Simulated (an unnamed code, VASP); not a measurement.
# TiAl3: VASP beside the unnamed code

```
Ti Al
1.0
     3.97973    0.00000    0.00000
     0.00000    3.97973    0.00000
     0.00000    0.00000    7.95945
Ti Al
2 6
Direct
  0.99182 0.02481 0.47422
  0.00818 0.97519 0.02578
  0.51767 0.49335 0.01808
  0.48233 0.50665 0.48192
  0.44530 0.00520 0.24411
  0.55470 0.99480 0.75589
  0.02507 0.50916 0.24399
  0.97493 0.49084 0.75601
```

Alike in both runs: task single point; functional PBE; k mesh 8 × 8 × 4; occupations gaussian, width 0.15 eV; no spin polarisation.

```csv
,VASP,unnamed code
version,VASP 6.6.1,unnamed code
potentials or method,"VASP PAW PBE potentials, release 64 (Ti_sv, Al)","scalar-relativistic, plane waves, PAW"
plane-wave cutoff (eV),500,420
valence electrons in the cell,42,42
```

```csv
,VASP,unnamed code,unnamed code less VASP
gap on the k mesh at the Fermi level (eV),none,none,-
pressure (GPa),4.1,4.2,+0.03
"traceless stress, the component that is largest in VASP (GPa)",-1.41,-1.41,-0.001
rms of the force components (eV/Å),0.997,0.996,-0.0008
```

Atom by atom the forces differ by 0.001 eV/Å (rms over components). A gap of «none» marks a metal or a gap that the smearing closes.

Cost of the runs:

|  | VASP | unnamed code |
| --- | --- | --- |
| wall time | not given | 17 s |
| run on | 1 core | 2 threads |
| processor | virtual AMD Turin | Arm Neoverse V2 |
| launch command | `mpirun -np 1 vasp_std > vasp.out` | `dft run input.yaml --threads 2 --pin off --max-ram 5120MiB --backend cpu --events-out ev --progress --plain --runs-dir out` |

Each run was timed once on a host shared with other jobs, which can slow it. A run may also have computed things that aren't shown. The unnamed code was a development build. These times show the scale of the cost.
